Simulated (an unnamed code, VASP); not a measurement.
**One calculation of Mg3Cl, two programs**

```
Mg Cl
1.0
     4.66056    0.00000    0.00000
     0.00000    4.66056    0.00000
     0.00000    0.00000    4.66056
Mg Cl
3 1
Direct
  0.00000 0.50000 0.50000
  0.50000 0.00000 0.50000
  0.50000 0.50000 0.00000
  0.00000 0.00000 0.00000
```

Alike in both runs: functional PBE; k mesh 10 × 10 × 10; occupations gaussian, width 0.1 eV; no spin polarisation.

The unnamed code relaxed the structure, and its values are those at the end. VASP's run is a single point on that final structure, the one shown.

|  | VASP | unnamed code |
| --- | --- | --- |
| version | VASP 6.6.1 | unnamed code |
| potentials or method | VASP PAW PBE potentials, release 64 (Mg, Cl) | scalar-relativistic, plane waves, PAW |
| plane-wave cutoff (eV) | 520 | 420 |
| valence electrons in the cell | 13 | 37 |

The unnamed code gave:

| Property | Result |
| --- | --- |
| gap on the k mesh at the Fermi level (eV) | none |
| pressure (GPa) | 0.0 |

Problem. What did VASP give for the same quantities?

Solution. gap on the k mesh at the Fermi level (eV): none; pressure (GPa): -0.1.

A gap of «none» marks a metal or a gap that the smearing closes. VASP's potentials hold 13 valence electrons a cell and the unnamed code's 37, so a difference there can come from the potentials and not from the codes.

Time and hardware:

- unnamed code: 26 s of wall time on 1 thread of an Arm Neoverse V1, started by `dft run input.yaml --threads 1 --pin off --max-ram 2560MiB --backend cpu --events-out ev --progress --plain --runs-dir out`.

Each run was timed once on a shared host, so it is rough. The unnamed code's time covers its whole relaxation, of 4 steps. The unnamed code was a development build.
